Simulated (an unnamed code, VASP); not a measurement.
## Cu: VASP beside the unnamed code

```
Cu
1.0
     1.37489   -4.47428    0.00000
     1.37489    4.47428    0.00000
     0.00000    0.00000    2.51421
Cu
2
Direct
  0.13404 0.86596 0.25000
  0.86596 0.13404 0.75000
```

Change from the starting cell: normal strain along x +0.1100, normal strain along y +0.1100.

Alike in both runs: task single point; functional PBE; k mesh 18 × 18 × 18; occupations gaussian, width 0.15 eV; no spin polarisation.

|  | VASP | unnamed code |
| --- | --- | --- |
| version | VASP 6.6.1 | unnamed code |
| potentials or method | VASP PAW PBE potentials, release 64 (Cu) | scalar-relativistic, plane waves, PAW |
| plane-wave cutoff (eV) | 520 | 520 |
| valence electrons in the cell | 22 | 38 |

```csv
,VASP,unnamed code,unnamed code less VASP
gap on the k mesh at the Fermi level (eV),none,none,-
pressure (GPa),-13.9,-14.3,-0.43
"traceless stress, the component that is largest in VASP (GPa)",6.12,6.07,-0.044
rms of the force components (eV/Å),0.099,0.101,+0.0023
```

Atom by atom the forces differ by 0.002 eV/Å (rms over components). A gap of «none» marks a metal or a gap that the smearing closes. The functional is the same, so the differences come from potentials, cutoffs and numerics. VASP's potentials hold 22 valence electrons a cell and the unnamed code's 38, so a difference there can come from the potentials and not from the codes.

Cost of the runs:

|  | VASP | unnamed code |
| --- | --- | --- |
| wall time | not given | 25 s |
| run on | 1 core | 2 threads |
| processor | Intel Xeon 6975P-C (Granite Rapids) | Arm Neoverse V1 |
| launch command | `mpirun -np 1 vasp_std > vasp.out` | `dft run input.yaml --threads 2 --pin off --max-ram 4096MiB --backend cpu --events-out ev --progress --plain --runs-dir out` |

Each time is that of a single run on a shared host, so it is rough. A time includes anything else that the run computed. The unnamed code was a development build.
